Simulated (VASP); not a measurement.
# BH2F3 in VASP: single point with r2SCAN+D3(BJ)

Aim: the single point of BH2F3 with r2SCAN+D3(BJ).

All numbers are computed with VASP 6.6.1; they aren't measurements. Logs are shortened: lines on timing, memory, paths and dates and some standing lists are left out, and cuts for length are marked.

**1. The cell of the first run**

The cell holds a disordered packing, 18 atoms: a = 7.355 Å, b = 7.355 Å, c = 7.355 Å, α = 90.00°, β = 90.00°, γ = 90.00°.

**2. Single point, r2SCAN+D3(BJ)**

POSCAR

```
BH2F3
1.0
    7.3545300000      0.0000000000      0.0000000000
    0.0000000000      7.3545300000      0.0000000000
    0.0000000000      0.0000000000      7.3545300000
H B F
6 3 9
Direct
    0.8852194021      0.2806024166      0.4504909351
    0.8921262777      0.2237084476      0.5334355462
    0.6000834435      0.4459713292      0.8536076688
    0.5622155766      0.4321819475      0.7611494623
    0.5363220713      0.7004003525      0.3448961487
    0.4877489092      0.6840743883      0.4317787277
    0.0338565872      0.9226972583      0.0346938224
    0.1933424785      0.5150424626      0.8849099039
    0.5764883177     -0.0153605033      0.7707803424
    0.1882382733      0.9791367486     -0.0346068007
   -0.0550305884      0.7877260450     -0.0432294573
   -0.0320813699      0.9976515039      0.1819293928
    0.2580219682      0.5853116792      1.0363057667
    0.1107344334      0.3566628234      0.8894753471
    0.2111611182      0.6008353196      0.7297994968
    0.7031757532      0.0805956846      0.8533878990
    0.4848806559      0.0569100884      0.6361430741
    0.5461553924     -0.1831038920      0.8233328239
```

INCAR.step1

```
  PREC = Accurate
  ENCUT = 1110
  ISMEAR = -1
  SIGMA = 0.02
  LREAL = Auto
  LASPH = T
  NELM = 120
  NBANDS = 54
  GGA = PE
  ALGO = Normal
  EDIFF = 1E-5
  LWAVE = T
  LCHARG = F
  GGA_COMPAT = F
```

INCAR.step2

```
  PREC = Accurate
  ENCUT = 1110
  EDIFF = 1E-6
  ISMEAR = -1
  SIGMA = 0.02
  LREAL = Auto
  LASPH = T
  NELM = 120
  ALGO = Normal
  ISIF = 2
  LWAVE = F
  LCHARG = F
  METAGGA = R2SCAN
  LMIXTAU = T
  IVDW = 12
  VDW_S6 = 1.0
  VDW_S8 = 0.78981345
  VDW_A1 = 0.49484001
  VDW_A2 = 5.73083694
  NBANDS = 54
  ISTART = 1
  GGA_COMPAT = F
```

KPOINTS

```
Automatic mesh
0
Gamma
  1 1 1
```

Potentials or basis: VASP PAW PBE potentials, release 64 (H_h, B_h, F_h).

Run with:

```
> cat potpaw_PBE.64/H_h/POTCAR potpaw_PBE.64/B_h/POTCAR potpaw_PBE.64/F_h/POTCAR > POTCAR
> cp INCAR.step1 INCAR
> mpirun -np 1 vasp_gam > vasp.out
> cp INCAR.step2 INCAR
> mpirun -np 1 vasp_gam > vasp.out
```

OUTCAR:

```text
PREC = Accurate
   ENCUT = 1110
   EDIFF = 1E-6
   ISMEAR = -1
   LREAL = Auto
   LASPH = T
   NELM = 120
   ISIF = 2
   METAGGA = R2SCAN
   IVDW = 12
   ISTART = 1
 IVDW          = 12

 ion  position               nearest neighbor table
   1  0.885  0.281  0.450-   2 0.74
   2  0.892  0.224  0.533-   1 0.74
   3  0.600  0.446  0.854-   4 0.74
   4  0.562  0.432  0.761-   3 0.74
   5  0.536  0.700  0.345-   6 0.74
   6  0.488  0.684  0.432-   5 0.74
   7  0.034  0.923  0.035-  12 1.31  10 1.31  11 1.32
   8  0.193  0.515  0.885-  15 1.31  14 1.31  13 1.32
   9  0.576  0.985  0.771-  17 1.31  18 1.31  16 1.32
  10  0.188  0.979  0.965-   7 1.31
  11  0.945  0.788  0.957-   7 1.32
  12  0.968  0.998  0.182-   7 1.31
  13  0.258  0.585  0.036-   8 1.32
  14  0.111  0.357  0.889-   8 1.31
  15  0.211  0.601  0.730-   8 1.31
  16  0.703  0.081  0.853-   9 1.32
  17  0.485  0.057  0.636-   9 1.31
  18  0.546  0.817  0.823-   9 1.31

  LATTYP: Found a simple cubic cell.
 ALAT       =     7.3545300000

  Lattice vectors:

 A1 = (   7.3545300000,   0.0000000000,   0.0000000000)
 A2 = (   0.0000000000,   7.3545300000,   0.0000000000)
 A3 = (   0.0000000000,   0.0000000000,   7.3545300000)

Analysis of symmetry for initial positions (statically):
=====================================================================
 Subroutine PRICEL returns:
 Original cell was already a primitive cell.

 Routine SETGRP: Setting up the symmetry group for a
 simple cubic supercell.

 Subroutine GETGRP returns: Found  1 space group operations
 (whereof  1 operations were pure point group operations)
 out of a pool of 48 trial point group operations.

The static configuration has the point symmetry C_1 .

Analysis of symmetry for dynamics (positions and initial velocities):
=====================================================================
 Subroutine PRICEL returns:
 Original cell was already a primitive cell.

 Routine SETGRP: Setting up the symmetry group for a
 simple cubic supercell.

 Subroutine GETGRP returns: Found  1 space group operations
 (whereof  1 operations were pure point group operations)
 out of a pool of 48 trial point group operations.

The dynamic configuration has the point symmetry C_1 .

 Subroutine INISYM returns: Found  1 space group operations
 (whereof  1 operations are pure point group operations),
 and found     1 'primitive' translations

----------------------------------------------------------------------------------------

                                     Primitive cell

  volume of cell :     397.8000

  direct lattice vectors                    reciprocal lattice vectors
     7.354530000  0.000000000  0.000000000     0.135970619  0.000000000  0.000000000
     0.000000000  7.354530000  0.000000000     0.000000000  0.135970619  0.000000000
     0.000000000  0.000000000  7.354530000     0.000000000  0.000000000  0.135970619

  length of vectors
     7.354530000  7.354530000  7.354530000     0.135970619  0.135970619  0.135970619

  position of ions in fractional coordinates (direct lattice)
     0.885219402  0.280602417  0.450490935
     0.892126278  0.223708448  0.533435546
     0.600083443  0.445971329  0.853607669
     0.562215577  0.432181947  0.761149462
     0.536322071  0.700400352  0.344896149
     0.487748909  0.684074388  0.431778728
[... 10 lines left out ...]
     0.484880656  0.056910088  0.636143074
     0.546155392  0.816896108  0.823332824

  ion indices of the primitive-cell ions
   primitive index   ion index
                 1           1
                 2           2
                 3           3
                 4           4
                 5           5
                 6           6
[... 10 lines left out ...]
                17          17
                18          18

----------------------------------------------------------------------------------------

 KPOINTS: Automatic mesh

Automatic generation of k-mesh.
 Grid dimensions read from file:
 generate k-points for:    1    1    1

 Generating k-lattice:

  Cartesian coordinates                     Fractional coordinates (reciprocal lattice)
     0.135970619  0.000000000  0.000000000     1.000000000  0.000000000  0.000000000
     0.000000000  0.135970619  0.000000000     0.000000000  1.000000000  0.000000000
     0.000000000  0.000000000  0.135970619     0.000000000  0.000000000  1.000000000

  Length of vectors
     0.135970619  0.135970619  0.135970619

  Shift w.r.t. Gamma in fractional coordinates (k-lattice)
     0.000000000  0.000000000  0.000000000

 Subroutine IBZKPT returns following result:
 ===========================================

 Found      1 irreducible k-points:

 Following reciprocal coordinates:
            Coordinates               Weight
  0.000000  0.000000  0.000000      1.000000
   k-points           NKPTS =      1   k-points in BZ     NKDIM =      1   number of bands    NBANDS=     54
   number of dos      NEDOS =    301   number of ions     NIONS =     18
   total plane-waves  NPLWV = 512000
   dimension x,y,z NGX =    80 NGY =   80 NGZ =   80
   dimension x,y,z NGXF=   160 NGYF=  160 NGZF=  160
   ions per type =               6   3   9
   NGX,Y,Z   is equivalent  to a cutoff of  18.08, 18.08, 18.08 a.u.
   NGXF,Y,Z  is equivalent  to a cutoff of  36.17, 36.17, 36.17 a.u.
 SYSTEM =  unknown system
   PREC   = accura    normal or accurate (medium, high low for compatibility)
   ISTART =      1    job   : 0-new  1-cont  2-samecut
   ICHARG =      0    charge: 1-file 2-atom 10-const
   ISPIN  =      1    spin polarized calculation?
   LNONCOLLINEAR =      F non collinear calculations
   LSORBIT =      F    spin-orbit coupling
   LASPH  =      T    aspherical Exc in radial PAW
   ENCUT  = 1110.0 eV  81.58 Ry    9.03 a.u.  19.98 19.98 19.98*2*pi/ulx,y,z
   NELM   =    120;   NELMIN=  2; NELMDL=  0     # of ELM steps
   EDIFF  = 0.1E-05   stopping-criterion for ELM
   LREAL  =      T    real-space projection
   EDIFFG = 0.1E-04   stopping-criterion for IOM
   NSW    =      0    number of steps for IOM
   IBRION =     -1    ionic relax: 0-MD 1-quasi-New 2-CG
   NFREE  =      0    steps in history (QN), initial steepest desc. (CG)
   ISIF   =      2    stress and relaxation
   ISYM   =      2    0-nonsym 1-usesym 2-fastsym
   POTIM  = 0.5000    time-step for ionic-motion
   TEBEG  =    0.0;   TEEND  =   0.0 temperature during run
   PSTRESS=    0.0 pullay stress
   NELECT =      78.0000    total number of electrons
   NUPDOWN=      -1.0000    fix difference up-down
   EMIN   =  10.00;   EMAX   =-10.00  energy-range for DOS
   EFERMI =   0.00;   METHOD = LEGACY
   ISMEAR =    -1;   SIGMA  =   0.02  broadening in eV -4-tet -1-fermi 0-gaus
   EFERMI_NEDOS =   21; number of points for ismear=-14 and -15
   IALGO  =     38    algorithm
   IMIX   =      4    mixing-type and parameters
     AMIX     =   0.40;   BMIX     =  1.00
     AMIX_MAG =   1.60;   BMIX_MAG =  1.00
  volume/ion in A,a.u.               =      22.10       149.14
  Fermi-wavevector in a.u.,A,eV,Ry     =   0.951082  1.797285 12.307253  0.904558
  Thomas-Fermi vector in A             =   2.079519
   LORBIT       =      0    0 simple, 1 ext, 2 COOP (PROOUT), +10 PAW based schemes
   METAGGA = R2SCAN    functional components
   LHFCALC =     F    Hartree Fock is set to
   AEXX    =    0.0000 exact exchange contribution
   IVDW    =    12    specifies the selected vdW correction
   LEPSILON=     F    determine dielectric tensor
   LRPA    =     F    only Hartree local field effects (RPA)
 non-spin polarized calculation
  energy-cutoff  :     1110.00
  volume of cell :      397.80
 maximum number of plane-waves:     16686
 NGX is ok and might be reduce to    80
   NGX = 39   NGY = 39   NGZ = 39

 number of electron      78.0000001 magnetization

 Free energy of the ion-electron system (eV)
  ---------------------------------------------------
  ext. energy  EPLUGINS =         0.00000000
  ---------------------------------------------------
  free energy    TOTEN  =      -106.36116777 eV

  energy without entropy =     -106.36116777  energy(sigma->0) =     -106.36116777

 E-fermi :  -7.3680     XC(G=0):  -4.8631

 val. band max:       -7.9130807787   @ k =   0.0000   0.0000   0.0000
 cond. band min:       1.7662942955   @ k =   0.0000   0.0000   0.0000
 fundamental gap:      9.6793750742
 Fermi energy:        -7.3680428518

 k-point     1 :       0.0000    0.0000    0.0000
  band No.  band energies     occupation
      1     -31.2364      2.00000
      2     -31.1199      2.00000
      3     -31.0307      2.00000
      4     -30.2445      2.00000
      5     -30.1642      2.00000
      6     -30.1317      2.00000
[... 43 lines left out ...]
     50       5.3385      0.00000
     51       5.3916      0.00000
 [bands above 51 left out]

------------------------ aborting loop because EDIFF is reached ----------------------------------------

 Edisp (eV)   -0.19018

 E8    (eV) :    -0.0325

  FORCE on cell =-STRESS in cart. coord.  units (eV):
  Direction    XX          YY          ZZ          XY          YZ          ZX
  --------------------------------------------------------------------------------------
  -------------------------------------------------------------------------------------
  Total      -0.91116    -0.27000    -0.63780    -0.20733     0.13236    -0.00448
  in kB      -3.66977    -1.08747    -2.56879    -0.83503     0.53309    -0.01803
  external pressure =       -2.44 kB  Pullay stress =        0.00 kB

 VOLUME and BASIS-vectors are now :
 -----------------------------------------------------------------------------
  energy-cutoff  :     1110.00
  volume of cell :      397.80
      direct lattice vectors                 reciprocal lattice vectors
     7.354530000  0.000000000  0.000000000     0.135970619  0.000000000  0.000000000
     0.000000000  7.354530000  0.000000000     0.000000000  0.135970619  0.000000000
     0.000000000  0.000000000  7.354530000     0.000000000  0.000000000  0.135970619

 POSITION                                       TOTAL-FORCE (eV/Angst)
 -----------------------------------------------------------------------------------
      6.51037      2.06370      3.31315        -0.006559     -0.007596     -0.006532
      6.56117      1.64527      3.92317         0.010790      0.020759      0.023803
      4.41333      3.27991      6.27788        -0.016102      0.005683      0.035827
      4.13483      3.17850      5.59790        -0.011993     -0.012131     -0.038507
      3.94440      5.15112      2.53655         0.012100      0.007041     -0.017834
      3.58716      5.03105      3.17553        -0.015941     -0.001112      0.020923
[... 10 lines left out ...]
      3.56607      0.41855      4.67853        -0.017259     -0.027655      0.063422
      4.01672      6.00789      6.05523        -0.024531      0.071735     -0.057309
 -----------------------------------------------------------------------------------
    total drift:                                0.007479      0.004850      0.003946

  FREE ENERGIE OF THE ION-ELECTRON SYSTEM (eV)
  ---------------------------------------------------
  free  energy   TOTEN  =      -106.5513511675 eV

  energy  without entropy=     -106.5513511675  energy(sigma->0) =     -106.55135117
```

It took 4.9 min on 1 thread of Intel Xeon Platinum 8488C (Sapphire Rapids), shared host; peak memory 1.1 GiB.

What came out:

* Free energy: -106.5514 eV
* Pressure: -0.2 GPa
* Largest force: 0.095 eV/Å
* Dispersion energy per atom: -0.011 eV

Forces on the atoms (eV/Å):
```
H   -0.007 -0.008 -0.007
H    0.011  0.021  0.024
H   -0.016  0.006  0.036
H   -0.012 -0.012 -0.039
H    0.012  0.007 -0.018
H   -0.016 -0.001  0.021
B   -0.029  0.030  0.041
B   -0.025 -0.038 -0.022
B    0.009 -0.076  0.012
F   -0.015 -0.015 -0.034
F    0.034 -0.027 -0.024
F    0.021  0.011 -0.003
F    0.003 -0.013 -0.043
F   -0.003  0.027  0.030
F    0.035  0.026 -0.003
F    0.038  0.018  0.022
F   -0.017 -0.028  0.063
F   -0.025  0.072 -0.057
```

Caveat: the k points lie up to 0.85 Å⁻¹ apart, too coarse for converged energies, forces and pressures; the PAW data sets were made with another functional, which shifts forces and pressure a little.
